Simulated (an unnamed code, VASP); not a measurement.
MgO in VASP and in the unnamed code

INCAR

```
SYSTEM = MgO
ALGO     = Normal         ! electronic algorithm
EDIFF    = 1E-6           ! SCF threshold, eV
ENCUT    = 520            ! plane-wave cutoff, eV
GGA      = CA             ! functional
ISIF     = 2              ! what is computed and relaxed
ISMEAR   = 0              ! smearing method
LASPH    = .True.         ! aspherical terms in the spheres
LCHARG   = .False.        ! write CHGCAR
LREAL    = .False.        ! projectors in reciprocal space
LWAVE    = .False.        ! write WAVECAR
NBANDS   = 36             ! bands
NELM     = 100            ! most SCF steps
PREC     = Accurate       ! precision mode
SIGMA    = 0.05           ! smearing width, eV
```

The input KPOINTS:

```
k-points
0
Gamma
  4 4 4
  0 0 0
```

Contents of POSCAR:

```
MgO
1.0
    5.5230736673      0.0000000000      0.0000000000
    0.0000000000      5.5230736673      0.0000000000
    0.0000000000      0.0000000000      5.5230736673
Mg O
6 6
Direct
    0.2500000000     -0.0263893350      0.5000000000
    0.0000000000      0.5263893350      0.2500000000
    0.5000000000      0.7500000000      0.0000000000
    0.7500000000     -0.0263893350      0.5000000000
    0.0000000000      0.5263893350      0.7500000000
    0.5000000000      0.2500000000      0.0000000000
    0.2500000000      0.4840703037      0.0000000000
    0.5000000000      0.0159296963      0.2500000000
    0.0000000000      0.7500000000      0.5000000000
    0.7500000000      0.4840703037      0.0000000000
    0.5000000000      0.0159296963      0.7500000000
    0.0000000000      0.2500000000      0.5000000000
```

Input for the unnamed code:

```yaml
crystal:
  lattice:
    - [5.5230736673, 0.0, 0.0]
    - [0.0, 5.5230736673, 0.0]
    - [0.0, 0.0, 5.5230736673]
  atoms:
    - { symbol: Mg, position: [0.25, -0.026389335, 0.5] }
    - { symbol: Mg, position: [0.0, 0.526389335, 0.25] }
    - { symbol: Mg, position: [0.5, 0.75, 0.0] }
    - { symbol: Mg, position: [0.75, -0.026389335, 0.5] }
    - { symbol: Mg, position: [0.0, 0.526389335, 0.75] }
    - { symbol: Mg, position: [0.5, 0.25, 0.0] }
    - { symbol: O, position: [0.25, 0.4840703037, 0.0] }
    - { symbol: O, position: [0.5, 0.0159296963, 0.25] }
    - { symbol: O, position: [0.0, 0.75, 0.5] }
    - { symbol: O, position: [0.75, 0.4840703037, 0.0] }
    - { symbol: O, position: [0.5, 0.0159296963, 0.75] }
    - { symbol: O, position: [0.0, 0.25, 0.5] }
basis:
  ecutwfc: 520.0
kpoints:
  mp_grid: { grid: [4, 4, 4] }
hamiltonian:
  xc: lda
  pseudopotentials: { kind: paw, paw: { folder: soft_1 } }
scf:
  occupations: { method: gaussian, width: 0.05 }
output:
  forces: true
  stress: true
  eigenvalues: true
  write_density: true
  write_potential: true
  elf: true
  volumetric_format: npy
```

Change from the starting cell: mode 14 frozen in at -0.072 Å and mode 24 at -0.144 Å (largest displacements).

Alike in both runs: task single point; functional LDA; k mesh 4 × 4 × 4; occupations gaussian, width 0.05 eV; no spin polarisation.

|  | VASP | unnamed code |
| --- | --- | --- |
| version | VASP 6.6.1 | unnamed code |
| potentials or method | VASP PAW LDA potentials, release 64 (Mg, O), cutoff 520 eV | scalar-relativistic, plane waves, PAW |
| valence electrons in the cell | 48 | 96 |

The unnamed code gave:

| Quantity | Value |
| --- | --- |
| gap on the k mesh at the Fermi level (eV) | 2.45 |
| least direct gap on the mesh (eV) | 2.49 |
| pressure (GPa) | 0.8 |
| traceless stress, the component that is largest in VASP (GPa) | -0.84 |
| rms of the force components (eV/Å) | 1.073 |

Q: Which values does VASP return?

A: gap on the k mesh at the Fermi level (eV): 2.43; least direct gap on the mesh (eV): 2.47; pressure (GPa): 0.1; traceless stress, the component that is largest in VASP (GPa): -0.83; rms of the force components (eV/Å): 1.097.

LDA's correlation is that of Perdew and Zunger in VASP and of Perdew and Wang (1992) in the unnamed code. Atom by atom the forces differ by 0.024 eV/Å (rms over components). VASP's potentials hold 48 valence electrons a cell and the unnamed code's 96, so a difference there can come from the potentials and not from the codes.

How long it took:

- unnamed code: 9.2 s of wall time on 4 threads of an Arm Neoverse V1, started by `dft run input.yaml --threads 4 --pin off --max-ram 8192MiB --backend cpu --events-out ev --progress --plain --runs-dir out`.

Each time is that of a single run on a shared host, so it is rough. A time includes anything else that the run computed. The unnamed code was a development build. These times show the scale of the cost.
